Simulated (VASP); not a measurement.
# LiF: single point with PBE

Crystal: LiF.

```
Li F
1.0
     0.00000    2.01300    2.01300
     2.01300    0.00000    2.01300
     2.01300    2.01300    0.00000
Li F
1 1
Direct
  0.00000 0.00000 0.00000
  0.59238 0.50749 0.41241
```

```
Program             : VASP 6.6.1
Task                : single point
Functional          : PBE
Potentials or basis : VASP PAW PBE potentials, release 64 (Li_sv, F)
Cutoff              : 750 eV
k mesh              : 3 × 3 × 3
Occupations         : gaussian, width 0.01 eV
Spin                : no spin polarisation
```

```
Pressure               : 4.8 GPa
Largest force          : 0.502 eV/Å
Band gap on the k mesh : 8.97 eV
```

Forces on the atoms (eV/Å):
```
Li  -0.273  0.010  0.421
F    0.273 -0.010 -0.421
```

Stress tensor (GPa, compression positive):
```
 5.30  0.02  0.76
 0.02  1.39 -0.04
 0.76 -0.04  7.73
```

Levels at points of the mesh, in eV from the valence-band top:
```tsv
k point	band 2	band 3	band 4	band 5	band 6	band 7	band 8	band 9
(0.00, 0.00, 0.00)	-20.00	-0.13	-0.01	0.00	8.97	22.63	22.78	24.15
```

Wall time 5 s on 1 thread of AMD EPYC 7R13 Processor (Zen 3), with other jobs on the host, peak memory 0.11 GiB.

Caveat: the k points lie up to 0.90 Å⁻¹ apart.
